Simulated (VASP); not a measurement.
# BeZn15O15 (a cell with a defect) (vacancy hop of O beside Be) in VASP: notebook

The runs below take BeZn15O15 (a cell with a defect) (vacancy hop of O beside Be) through single point, with PBE.

Program: VASP 6.6.1. These are calculated values, not measurements. Logs are shortened: lines on timing, memory, paths and dates and some standing lists are left out, and cuts for length are marked.

### Step 1. The cell of the first run

The cell holds a defect, 31 atoms: a = 6.560 Å, b = 6.560 Å, c = 10.588 Å, α = 90.00°, β = 90.00°, γ = 120.00°.

### Step 2. Single point, PBE

File INCAR:

```
SYSTEM = BeZn15O15
PREC = Accurate
ENCUT = 520
EDIFF = 1E-6
ISMEAR = -1
SIGMA = 0.01
LREAL = Auto
LASPH = .True.
NELM = 120
ALGO = Normal
ISIF = 2
LWAVE = .False.
LCHARG = .True.
GGA = PE
LELF = .True.
LVHAR = .True.
NBANDS = 157
GGA_COMPAT = .False.
```

File KPOINTS:

```
regular mesh
0
Gamma
  1 1 1
  0 0 0
```

File POSCAR:

```
BeZn15O15
1.0
    6.5598299800      0.0000000000      0.0000000000
   -3.2799149900      5.6809794100      0.0000000000
    0.0000000000      0.0000000000     10.5880969600
Zn O Be
15 15 1
Direct
    0.3360864164      0.1680890970      0.2549760139
    0.1653099064      0.3300491291      0.0029968860
    0.3449958770      0.1725663462      0.7486950570
    0.1694055240      0.3386461646      0.5024919227
    0.3336601857      0.6668976160      0.2486815068
    0.1653033277      0.8353825145      0.0029906868
    0.3337705641      0.6669353921      0.7566278990
    0.1694460859      0.8309619919      0.5025035945
    0.8322147803      0.1682349453      0.2549359200
    0.6669760249      0.3335650340      0.0009326681
    0.8280422696      0.1726102410      0.7487828734
    0.8322041120      0.6640967137      0.2549645581
    0.6707515814      0.8354344038      0.0030170380
    0.8280436936      0.6555338924      0.7487631224
    0.6618728553      0.8310220356      0.5025281475
    0.1647131428      0.3291829092      0.1934203682
    0.3347598547      0.1674405906      0.9364607644
    0.1659755043      0.3315198604      0.6895493971
    0.3336527261      0.6669062033      0.4370577546
    0.1646790036      0.8356166259      0.1934065122
    0.3338292869      0.6669809894      0.9443933477
    0.1659843573      0.8345673071      0.6895601756
    0.8105439463      0.1899387558      0.4485302537
    0.6667401623      0.3334331733      0.1884706664
    0.8332070393      0.1675224230      0.9365495968
    0.3796152204      0.1898726095      0.4485486777
    0.8105344438      0.6207594996      0.4485605038
    0.6713807309      0.8357485455      0.1934303814
    0.8332014940      0.6658217354      0.9365314425
    0.6691881449      0.8346590390      0.6895777707
    0.6668767264      0.3335135130      0.4570967364
```

Potentials or basis: VASP PAW PBE potentials, release 64 (Zn, O, Be).

Launch:

```bash
cat potpaw_PBE.64/Zn/POTCAR potpaw_PBE.64/O/POTCAR potpaw_PBE.64/Be/POTCAR > POTCAR
mpirun -np 1 vasp_gam > vasp.out
```

OUTCAR:

```text
SYSTEM = BeZn15O15
   PREC = Accurate
   ENCUT = 520
   EDIFF = 1E-6
   ISMEAR = -1
   LREAL = Auto
   LASPH = .True.
   NELM = 120
   ISIF = 2
   GGA = PE

 ion  position               nearest neighbor table
   1  0.336  0.168  0.255-  16 2.00  20 2.00  24 2.01  26 2.06
   2  0.165  0.330  0.003-  21 2.01  25 2.01  17 2.01  16 2.02
   3  0.345  0.173  0.749-  17 1.99  18 2.02  22 2.02
   4  0.169  0.339  0.502-  18 1.98  19 1.99  23 2.13  26 2.13
   5  0.334  0.667  0.249-  19 1.99  20 2.01  16 2.01  28 2.01
   6  0.165  0.835  0.003-  21 2.01  29 2.01  17 2.01  20 2.02
   7  0.334  0.667  0.757-  21 1.99  30 2.03  22 2.03  18 2.03
   8  0.169  0.831  0.503-  22 1.98  19 1.99  27 2.13  26 2.13
   9  0.832  0.168  0.255-  28 2.00  16 2.00  24 2.01  23 2.06
  10  0.667  0.334  0.001-  24 1.99  29 2.01  25 2.01  17 2.01
  11  0.828  0.173  0.749-  25 1.99  18 2.02  30 2.02
  12  0.832  0.664  0.255-  28 2.00  20 2.00  24 2.01  27 2.06
  13  0.671  0.835  0.003-  21 2.01  29 2.01  25 2.01  28 2.02
  14  0.828  0.656  0.749-  29 1.99  22 2.02  30 2.02
  15  0.662  0.831  0.503-  30 1.98  19 1.99  27 2.13  23 2.13
  16  0.165  0.329  0.193-   1 2.00   9 2.00   5 2.01   2 2.02
  17  0.335  0.167  0.936-   3 1.99  10 2.01   6 2.01   2 2.01
  18  0.166  0.332  0.690-   4 1.98   3 2.02  11 2.02   7 2.03
  19  0.334  0.667  0.437-  15 1.99   4 1.99   8 1.99   5 1.99
  20  0.165  0.836  0.193-  12 2.00   1 2.00   5 2.01   6 2.02
[... 8 lines left out ...]
  29  0.833  0.666  0.937-  14 1.99  10 2.01  13 2.01   6 2.01
  30  0.669  0.835  0.690-  15 1.98  11 2.02  14 2.02   7 2.03
  31  0.667  0.334  0.457-  23 1.63  27 1.63  26 1.63

  LATTYP: Found a hexagonal cell.
 ALAT       =     6.5598299800
 C/A-ratio  =     1.6140810040

  Lattice vectors:

 A1 = (   6.5598299800,   0.0000000000,   0.0000000000)
 A2 = (  -3.2799149900,   5.6809794100,   0.0000000000)
 A3 = (   0.0000000000,   0.0000000000,  10.5880969600)

Analysis of symmetry for initial positions (statically):
=====================================================================
 Subroutine PRICEL returns:
 Original cell was already a primitive cell.

 Routine SETGRP: Setting up the symmetry group for a
 hexagonal supercell.

 Subroutine GETGRP returns: Found  1 space group operations
 (whereof  1 operations were pure point group operations)
 out of a pool of 24 trial point group operations.

The static configuration has the point symmetry C_1 .

Analysis of symmetry for dynamics (positions and initial velocities):
=====================================================================
[... 150 lines left out ...]
   ISIF   =      2    stress and relaxation
   ISYM   =      2    0-nonsym 1-usesym 2-fastsym
   POTIM  = 0.5000    time-step for ionic-motion
   TEBEG  =    0.0;   TEEND  =   0.0 temperature during run
   PSTRESS=    0.0 pullay stress
   NELECT =     272.0000    total number of electrons
   NUPDOWN=      -1.0000    fix difference up-down
   EMIN   =  10.00;   EMAX   =-10.00  energy-range for DOS
   EFERMI =   0.00;   METHOD = LEGACY
   ISMEAR =    -1;   SIGMA  =   0.01  broadening in eV -4-tet -1-fermi 0-gaus
   EFERMI_NEDOS =   21; number of points for ismear=-14 and -15
   IALGO  =     38    algorithm
   IMIX   =      4    mixing-type and parameters
     AMIX     =   0.40;   BMIX     =  1.00
     AMIX_MAG =   1.60;   BMIX_MAG =  1.00
  volume/ion in A,a.u.               =      12.73        85.90
  Fermi-wavevector in a.u.,A,eV,Ry     =   1.446172  2.732868 28.455401  2.091413
  Thomas-Fermi vector in A             =   2.564271
   LORBIT       =      0    0 simple, 1 ext, 2 COOP (PROOUT), +10 PAW based schemes
   GGA     = PE    functional components
   LHFCALC =     F    Hartree Fock is set to
   AEXX    =    0.0000 exact exchange contribution
   IVDW    =     0    specifies the selected vdW correction
   LEPSILON=     F    determine dielectric tensor
   LRPA    =     F    only Hartree local field effects (RPA)
 non-spin polarized calculation
  energy-cutoff  :      520.00
  volume of cell :      394.58
 maximum number of plane-waves:      5306
 NGX is ok and might be reduce to    50
   NGX = 25   NGY = 25   NGZ = 39

 number of electron     272.0000009 magnetization

 Free energy of the ion-electron system (eV)
  ---------------------------------------------------
  ext. energy  EPLUGINS =         0.00000000
  ---------------------------------------------------
  free energy    TOTEN  =      -135.13914057 eV

  energy without entropy =     -135.13914057  energy(sigma->0) =     -135.13914057

 E-fermi :   1.1027     XC(G=0): -10.4869

 val. band max:        0.8275751077   @ k =   0.0000   0.0000   0.0000
 cond. band min:       2.6310098728   @ k =   0.0000   0.0000   0.0000
 fundamental gap:      1.8034347651
 Fermi energy:         1.1027140376

 k-point     1 :       0.0000    0.0000    0.0000
  band No.  band energies     occupation
      1     -16.8582      2.00000
      2     -16.5538      2.00000
      3     -16.5031      2.00000
      4     -16.3135      2.00000
      5     -16.2889      2.00000
      6     -16.2888      2.00000
[... 140 lines left out ...]
    147       6.4305      0.00000
    148       6.4306      0.00000
 [bands above 148 left out]

------------------------ aborting loop because EDIFF is reached ----------------------------------------

  FORCE on cell =-STRESS in cart. coord.  units (eV):
  Direction    XX          YY          ZZ          XY          YZ          ZX
  --------------------------------------------------------------------------------------
  -------------------------------------------------------------------------------------
  Total       -1.7551740     -1.7586624     -5.0971742     -0.0032254      0.0012375      0.0035029
  in kB       -7.1268405     -7.1410051    -20.6969501     -0.0130968      0.0050249      0.0142235
  external PRESSURE =     -11.6549319 kB  Pullay stress =       0.0000000 kB

 VOLUME and BASIS-vectors are now :
 -----------------------------------------------------------------------------
  energy-cutoff  :      520.00
  volume of cell :      394.58
      direct lattice vectors                 reciprocal lattice vectors
     6.559829980  0.000000000  0.000000000     0.152442975  0.088012993  0.000000000
    -3.279914990  5.680979410  0.000000000     0.000000000  0.176025986  0.000000000
     0.000000000  0.000000000 10.588096960     0.000000000  0.000000000  0.094445678

 POSITION                                       TOTAL-FORCE (eV/Angst)
 -----------------------------------------------------------------------------------
      1.65335      0.95491      2.69971        -0.000425     -0.000339      0.012212
      0.00187      1.87500      0.03173        -0.000692     -0.003174     -0.000422
      1.69711      0.98035      7.92726         0.043217      0.024303     -0.027594
      0.00054      1.92384      5.32043         0.001066     -0.027802     -0.016796
      0.00139      3.78863      2.63306        -0.000515     -0.000640     -0.008631
     -1.65562      4.74579      0.03167        -0.003421      0.000848     -0.000821
[... 23 lines left out ...]
      1.65215      4.74168      7.30132        -0.000091     -0.000695      0.012538
      3.28070      1.89468      4.83978        -0.000126     -0.000031      0.019167
 -----------------------------------------------------------------------------------
    total drift:                                0.005005      0.000988     -0.006712

  FREE ENERGIE OF THE ION-ELECTRON SYSTEM (eV)
  ---------------------------------------------------
  free  energy   TOTEN  =      -135.1391405747 eV

  energy  without entropy=     -135.1391405747  energy(sigma->0) =     -135.13914057
```

OSZICAR:

```text
N       E                     dE             d eps       ncg     rms          rms(c)
DAV:   1     0.495789141211E+04    0.49579E+04   -0.13045E+05   314   0.281E+03
DAV:   2     0.113446354453E+04   -0.38234E+04   -0.36824E+04   314   0.801E+02
DAV:   3     0.339147041994E+01   -0.11311E+04   -0.10598E+04   335   0.317E+02
[... 11 lines left out ...]
DAV:  15    -0.135139141209E+03   -0.62843E-04   -0.33432E-04   388   0.160E-01    0.378E-02
DAV:  16    -0.135139134583E+03    0.66263E-05   -0.13082E-04   396   0.146E-01    0.142E-02
DAV:  17    -0.135139142183E+03   -0.76001E-05   -0.93813E-05   468   0.586E-02    0.145E-02
DAV:  18    -0.135139139692E+03    0.24913E-05   -0.45156E-05   436   0.630E-02    0.402E-03
DAV:  19    -0.135139140575E+03   -0.88294E-06   -0.86994E-06   332   0.129E-02
   1 F= -.13513914E+03 E0= -.13513914E+03  d E =-.127820E-11
```

Run time: 1.7 min. Hardware: 1 thread of Intel Xeon 6975P-C (Granite Rapids), shared host; peak memory 0.46 GiB.

What came out:

| Item | Value |
| --- | --- |
| Free energy | -135.1391 eV |
| Pressure | -1.2 GPa |
| Largest force | 0.057 eV/Å |
| Band gap on the k mesh | 1.80 eV |

Forces in eV/Å, atoms in the order of the input:
```
Zn   0.000  0.000  0.012
Zn  -0.001 -0.003  0.000
Zn   0.043  0.024 -0.028
Zn   0.001 -0.028 -0.017
Zn  -0.001 -0.001 -0.009
Zn  -0.003  0.001 -0.001
Zn  -0.001  0.000 -0.010
Zn  -0.024  0.014 -0.017
Zn   0.002 -0.001  0.013
Zn   0.000  0.000 -0.001
Zn  -0.043  0.024 -0.028
Zn   0.000  0.002  0.012
Zn   0.001  0.001 -0.001
Zn  -0.001 -0.049 -0.028
Zn   0.024  0.014 -0.017
O    0.001 -0.004 -0.002
O    0.002  0.002  0.009
O    0.001  0.002  0.012
O    0.000  0.000 -0.022
O   -0.003  0.004  0.000
O   -0.003 -0.002  0.012
O    0.002  0.000  0.012
O   -0.004  0.002  0.015
O    0.001  0.001  0.009
O   -0.003  0.003  0.008
O    0.004  0.002  0.015
O    0.000 -0.004  0.014
O    0.003  0.002 -0.001
O    0.000 -0.004  0.008
O    0.000 -0.001  0.013
Be   0.000  0.000  0.019
```

Caveat: the k points lie up to 1.11 Å⁻¹ apart.

[end of part 1 of 2]
